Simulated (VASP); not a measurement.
Si4B:

```xyz
5
Lattice="3.9990 0.0000 0.0000 0.0000 3.9990 0.0000 0.0000 0.0000 3.9990" Properties=species:S:1:pos:R:3 pbc="T T T"
Si    1.9995    1.9995    1.9995
Si    0.0000    1.9995    1.9995
Si    1.9995    0.0000    1.9995
Si    1.9995    1.9995    0.0000
B     0.0000    0.0000    0.0000
```

The cell was generated, and may not be a known phase.

- Program: VASP 6.6.1
- Task: relaxation of cell and atoms
- Functional: PBE
- Potentials or basis: VASP PAW PBE potentials, release 64 (Si, B)
- Cutoff: 500 eV
- k mesh: 4 × 4 × 4
- Occupations: gaussian, width 0.1 eV
- Spin: no spin polarisation

At the start: pressure 55.8 GPa; volume 12.79 Å³/atom.

Task: Where does the relaxation end?

Result: Over 3 steps the energy falls by 792.3 meV/atom and the volume is 18.91 Å³/atom (+47.8 %); space group Pm-3m (No. 221, to 0.1 Å) before and after.

Step by step:
| step | energy change (eV) | largest force (eV/Å) | pressure (GPa) | volume (Å³) |
| --- | --- | --- | --- | --- |
| 1 | 0.0000 | 0.0000 | 55.75 | 63.95 |
| 2 | -3.3862 | 0.0000 | -7.75 | 114.62 |
| 3 | -3.9614 | 0.0000 | 0.22 | 94.53 |

Final structure:
```
CELL_PARAMETERS angstrom
4.55539 0.00000 0.00000
0.00000 4.55539 0.00000
0.00000 0.00000 4.55539
ATOMIC_POSITIONS crystal
Si 0.50000 0.50000 0.50000
Si 0.00000 0.50000 0.50000
Si 0.50000 0.00000 0.50000
Si 0.50000 0.50000 0.00000
B 0.00000 0.00000 0.00000
```

Caveat: the k points lie up to 0.34 Å⁻¹ apart in the final cell, too coarse for converged energies and pressures of a metal; the volume moved by over 15 % at a fixed basis, so the end points are rough; an odd number of electrons without spin polarisation forces a metal; a magnetic or distorted state may lie lower.

The PBE cell relaxation behind this (5 atoms in its input) took 30 s of wall time on one MPI rank of Intel Xeon (Emerald Rapids). Command: `mpirun -np 1 vasp_std > vasp.out`. The host was shared with other jobs, which can slow a run.
